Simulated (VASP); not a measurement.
# Al (Pm-3m) in VASP: further runs, part 2 of 2

VASP 6.6.1. Earlier steps stand in the parts before.

## Step 3: Single point, HSE06

The input, POSCAR:

```
Al
1.0
    2.7217600000      0.0000000000      0.0000000000
    0.0000000000      2.7217600000      0.0000000000
    0.0000000000      0.0000000000      2.7217600000
Al
1
Direct
    0.0000000000      0.0000000000      0.0000000000
```

The input, INCAR.step1:

```
PREC = Accurate
ENCUT = 400
EDIFF = 1E-5
ISMEAR = -1
SIGMA = 0.05
LREAL = False
LASPH = True
NELM = 120
ALGO = Normal
ISIF = 2
LWAVE = True
NBANDS = 8
GGA = PE
GGA_COMPAT = False
```

The input, INCAR.step2:

```
PREC = Accurate
ENCUT = 400
EDIFF = 1E-6
ISMEAR = -1
SIGMA = 0.05
LREAL = False
LASPH = True
NELM = 120
ALGO = Normal
ISIF = 2
LWAVE = False
LCHARG = True
GGA = PE
LHFCALC = True
HFSCREEN = 0.2079
PRECFOCK = Normal
LELF = True
LVHAR = True
NBANDS = 8
ISTART = 1
GGA_COMPAT = False
```

The input, KPOINTS:

```
Automatic mesh
0
Gamma
  5 5 5
```

Potentials or basis: VASP PAW PBE potentials, release 64 (Al).

Launch:

```console
cat potpaw_PBE.64/Al/POTCAR > POTCAR
cp INCAR.step1 INCAR
mpirun -np 1 vasp_std > vasp.out
cp INCAR.step2 INCAR
mpirun -np 1 vasp_std > vasp.out
```

OUTCAR:

```text
PREC = Accurate
   ENCUT = 400
   EDIFF = 1E-6
   ISMEAR = -1
   LREAL = False
   LASPH = True
   NELM = 120
   ISIF = 2
   GGA = PE
   LHFCALC = True
   HFSCREEN = 0.2079
   PRECFOCK = Normal
   ISTART = 1

 ion  position               nearest neighbor table
   1  0.000  0.000  0.000-

  LATTYP: Found a simple cubic cell.
 ALAT       =     2.7217600000

  Lattice vectors:

 A1 = (   2.7217600000,   0.0000000000,   0.0000000000)
 A2 = (   0.0000000000,   2.7217600000,   0.0000000000)
 A3 = (   0.0000000000,   0.0000000000,   2.7217600000)

Analysis of symmetry for initial positions (statically):
=====================================================================
 Subroutine PRICEL returns:
 Original cell was already a primitive cell.

 Routine SETGRP: Setting up the symmetry group for a
 simple cubic supercell.

 Subroutine GETGRP returns: Found 48 space group operations
 (whereof 48 operations were pure point group operations)
 out of a pool of 48 trial point group operations.

The static configuration has the point symmetry O_h .

Analysis of symmetry for dynamics (positions and initial velocities):
=====================================================================
 Subroutine PRICEL returns:
 Original cell was already a primitive cell.

 Routine SETGRP: Setting up the symmetry group for a
 simple cubic supercell.

 Subroutine GETGRP returns: Found 48 space group operations
 (whereof 48 operations were pure point group operations)
 out of a pool of 48 trial point group operations.

The dynamic configuration has the point symmetry O_h .

 Subroutine INISYM returns: Found 48 space group operations
 (whereof 48 operations are pure point group operations),
 and found     1 'primitive' translations

[... 104 lines left out ...]
   PRECFOCK=normal    Normal, Fast or Accurate (Low or Medium for compatibility)
   ENCUT4O =  -1.0   cutoff for four orbital integrals eV
   NKREDX  =     1    reduce k-point grid by
   NKREDY  =     1    reduce k-point grid by
   NKREDZ  =     1    reduce k-point grid by
   AEXX    =    0.2500 exact exchange contribution
   HFSCREEN=    0.2079 screening length (either q_TF or 0.3 A-1)
   HFSCREENC=   0.2079 screening length for correlation (either q_TF or 0.3 A-1)
   ENCUTFOCK=  -1.0 apply spherical cutoff to Coloumb kernel
   IVDW    =     0    specifies the selected vdW correction
   LEPSILON=     F    determine dielectric tensor
   LRPA    =     F    only Hartree local field effects (RPA)
 non-spin polarized calculation
  energy-cutoff  :      400.00
  volume of cell :       20.16
 maximum number of plane-waves:       373
 NGX is ok and might be reduce to    18

 number of electron       3.0000000 magnetization

 Free energy of the ion-electron system (eV)
  ---------------------------------------------------
  ext. energy  EPLUGINS =         0.00000000
  ---------------------------------------------------
  free energy    TOTEN  =        -3.74894135 eV

  energy without entropy =       -3.74311686  energy(sigma->0) =       -3.74602910

 E-fermi :   5.4534     XC(G=0):  -7.8309

 val. band max:        5.4088982254   @ k =   0.4000   0.4000   0.0000
 cond. band min:       6.2333322791   @ k =   0.4000   0.4000   0.2000
 fundamental gap:      0.8244340537
 Fermi energy:         5.4533624687

 k-point     1 :       0.0000    0.0000    0.0000
  band No.  band energies     occupation
      1      -5.3447      2.00000
      2      14.4624      0.00000
      3      14.4624      0.00000
      4      15.5942      0.00000
      5      15.5942      0.00000
      6      15.5942      0.00000
      7      21.8600      0.00000
      8      31.0301      0.00000
[... 89 lines left out ...]
 k-point    10 :       0.4000    0.4000    0.4000
  band No.  band energies     occupation
      1       5.0836      1.99877
      2       8.4501      0.00000
      3       8.4501      0.00000
      4      11.6295      0.00000
      5      13.4365      0.00000
      6      13.4365      0.00000
      7      15.7471      0.00000
      8      19.1496      0.00000

------------------------ aborting loop because EDIFF is reached ----------------------------------------

  FORCE on cell =-STRESS in cart. coord.  units (eV):
  Direction    XX          YY          ZZ          XY          YZ          ZX
  --------------------------------------------------------------------------------------
  -------------------------------------------------------------------------------------
  Total       -0.1080740     -0.1080740     -0.1080740      0.0000000      0.0000000     -0.0000000
  in kB       -8.5878120     -8.5878120     -8.5878120      0.0000000      0.0000000     -0.0000000
  external PRESSURE =      -8.5878120 kB  Pullay stress =       0.0000000 kB

 VOLUME and BASIS-vectors are now :
 -----------------------------------------------------------------------------
  energy-cutoff  :      400.00
  volume of cell :       20.16
      direct lattice vectors                 reciprocal lattice vectors
     2.721760000  0.000000000  0.000000000     0.367409323  0.000000000  0.000000000
     0.000000000  2.721760000  0.000000000     0.000000000  0.367409323  0.000000000
     0.000000000  0.000000000  2.721760000     0.000000000  0.000000000  0.367409323

 POSITION                                       TOTAL-FORCE (eV/Angst)
 -----------------------------------------------------------------------------------
      0.00000      0.00000      0.00000         0.000000      0.000000      0.000000
 -----------------------------------------------------------------------------------
    total drift:                                0.000000     -0.000000      0.000000

  FREE ENERGIE OF THE ION-ELECTRON SYSTEM (eV)
  ---------------------------------------------------
  free  energy   TOTEN  =        -3.7489413491 eV

  energy  without entropy=       -3.7431168604  energy(sigma->0) =       -3.74602910
```

OUTCAR.step1:

```text
PREC = Accurate
   ENCUT = 400
   EDIFF = 1E-5
   ISMEAR = -1
   LREAL = False
[... 309 lines left out ...]

 POSITION                                       TOTAL-FORCE (eV/Angst)
 -----------------------------------------------------------------------------------
      0.00000      0.00000      0.00000         0.000000      0.000000      0.000000
 -----------------------------------------------------------------------------------
    total drift:                                0.000000      0.000000      0.000000

  FREE ENERGIE OF THE ION-ELECTRON SYSTEM (eV)
  ---------------------------------------------------
  free  energy   TOTEN  =        -3.4173152252 eV

  energy  without entropy=       -3.4114756577  energy(sigma->0) =       -3.41439544
```

Wall time 21 s (1 thread of Intel Xeon (Emerald Rapids), shared host); peak memory 0.21 GiB.

Results:

```yaml
Free_energy: -3.7489 eV
Pressure: -0.9 GPa
Band_gap_on_the_k_mesh: zero (an odd number of electrons rules out a gap without spin polarisation)
```

Caveat: the k points lie up to 0.46 Å⁻¹ apart, too coarse for converged energies and pressures of a metal; the PAW data sets were made with another functional, which shifts forces and pressure a little.

## Step 4: Relaxation of cell and atoms, HSE06

POSCAR is that of step 3.

The input, INCAR.step1:

```
ALGO = Normal
EDIFF = 1E-5
EDIFFG = -0.005
ENCUT = 500
GGA = PE
GGA_COMPAT = F
IBRION = 2
ISIF = 3
ISMEAR = -1
LASPH = T
LCHARG = F
LREAL = F
LWAVE = T
NBANDS = 8
NELM = 120
NELMIN = 4
NSW = 100
PREC = Accurate
SIGMA = 0.05
```

The input, INCAR.step2:

```
ALGO = Normal
EDIFF = 1E-7
EDIFFG = -0.01
ENCUT = 500
GGA = PE
GGA_COMPAT = F
HFSCREEN = 0.2079
IBRION = 2
ISIF = 3
ISMEAR = -1
ISTART = 1
LASPH = T
LCHARG = F
LHFCALC = T
LREAL = F
LWAVE = F
NELM = 120
NELMIN = 4
NSW = 60
PREC = Accurate
PRECFOCK = Normal
SIGMA = 0.05
```

The input, KPOINTS:

```
k-points
0
Gamma
  5 5 5
```

Launch:

```console
cat potpaw_PBE.64/Al/POTCAR > POTCAR
cp INCAR.step1 INCAR
mpirun -np 1 vasp_std > vasp.out
cp INCAR.step2 INCAR
mpirun -np 1 vasp_std > vasp.out
```

Wall time 34 s (1 thread of Intel Xeon 8481C, shared host); peak memory 0.21 GiB.

The run converged. Its results:

| Quantity | Value |
| --- | --- |
| Free energy | -3.7499 eV |
| Relaxed volume | 19.85 Å³/atom |
| Relaxed cell | a = 2.708 Å, b = 2.708 Å, c = 2.708 Å, α = 90.00°, β = 90.00°, γ = 90.00° |
| Space group after relaxing (to 0.1 Å) | Pm-3m (No. 221) |
| Energy gained by relaxing | 0.8 meV/atom |
| Ionic steps | 2 |
| Pressure after relaxing | 0.1 GPa |
| Band gap on the k mesh | zero (an odd number of electrons rules out a gap without spin polarisation) |

Step by step:
```
step  energy change (eV)  largest force (eV/Å)  pressure (GPa)  volume (Å³)
   1              0.0000                0.0000           -0.85        20.16
   2             -0.0008                0.0000            0.08        19.85
```

Final structure:
```
Al
1.0
     2.70769    0.00000    0.00000
     0.00000    2.70769    0.00000
     0.00000    0.00000    2.70769
Al
1
Direct
  0.00000 0.00000 0.00000
```

Levels at points of the mesh, in eV from the Fermi level:
| k point | band 1 | band 2 | band 3 | band 4 | band 5 |
| --- | --- | --- | --- | --- | --- |
| (0.00, 0.00, 0.00) | -10.89 | 9.06 | 9.06 | 10.27 | 10.27 |

Caveat: the k points lie up to 0.46 Å⁻¹ apart in the final cell, too coarse for converged energies and pressures of a metal; the PAW data sets were made with another functional, which shifts forces and pressure a little.

## Step 5: Single point, HSE06

This run uses another cell than the first one, of 19.89 Å³/atom.

The input, POSCAR:

```
Al
1.0
    2.7096352409      0.0000000000      0.0000000000
    0.0000000000      2.7096352409      0.0000000000
    0.0000000000      0.0000000000      2.7096352409
Al
1
Direct
    0.0000000000      0.0000000000      0.0000000000
```

The input, INCAR.step1:

```
PREC = Accurate ; ENCUT = 400
EDIFF = 1E-5 ; ISMEAR = -1
SIGMA = 0.05 ; LREAL = False
LASPH = True ; NELM = 120
ALGO = Normal ; ISIF = 2
LWAVE = True ; LCHARG = False
NBANDS = 8 ; GGA = PE
GGA_COMPAT = False
```

The input, INCAR.step2:

```
PREC = Accurate ; ENCUT = 400
EDIFF = 1E-6 ; ISMEAR = -1
SIGMA = 0.05 ; LREAL = False
LASPH = True ; NELM = 120
ALGO = Normal ; ISIF = 2
LWAVE = False ; LCHARG = False
GGA = PE ; LHFCALC = True
HFSCREEN = 0.2079 ; PRECFOCK = Normal
NBANDS = 8 ; ISTART = 1
GGA_COMPAT = False
```

The input, KPOINTS:

```
regular mesh
0
Gamma
  5 5 5
```

Launch:

```console
cat potpaw_PBE.64/Al/POTCAR > POTCAR
cp INCAR.step1 INCAR
mpirun -np 1 vasp_std > vasp.out
cp INCAR.step2 INCAR
mpirun -np 1 vasp_std > vasp.out
```

Wall time 16 s (1 thread of Intel Xeon 8481C, shared host); peak memory 0.2 GiB.

It converged, with:

* Free energy: -3.7497 eV
* Pressure: -0.1 GPa
* Band gap on the k mesh: zero (an odd number of electrons rules out a gap without spin polarisation)

Levels at points of the mesh, in eV from the Fermi level:
```csv
k point,band 1,band 2,band 3,band 4,band 5
"(0.00, 0.00, 0.00)",-10.88,9.05,9.05,10.25,10.25
```

Caveat: the k points lie up to 0.46 Å⁻¹ apart, too coarse for converged energies and pressures of a metal; the PAW data sets were made with another functional, which shifts forces and pressure a little.

## Step 6: Summary

```tsv
task	level	cell	cutoff (eV)	screening parameter	gap on the mesh (eV)	pressure (GPa)
single point	r2SCAN0	a = 2.722 Å, 1 atom	440	-	none	-1.8
single point	HSE06	a = 2.722 Å, 1 atom	400	0.2079 1/Å	none	-0.9
relaxation of cell and atoms	HSE06	relaxed from a = 2.722 Å, 1 atom	500	0.2079 1/Å	none	0.1
single point	HSE06	a = 2.710 Å, 1 atom	400	0.2079 1/Å	none	-0.1
```

Alike in all rows: potentials or basis VASP PAW PBE potentials, release 64 (Al); no spin polarisation; k mesh 5 × 5 × 5; smearing fermi-dirac 0.05 eV.

Caveats: all runs use coarse meshes; the PAW data sets were made with another functional, which shifts forces and pressure a little.

Absolute energies hang on the potentials; compare differences alone.

The gap in the log of VASP goes by the Fermi energy; the results here count the filled bands.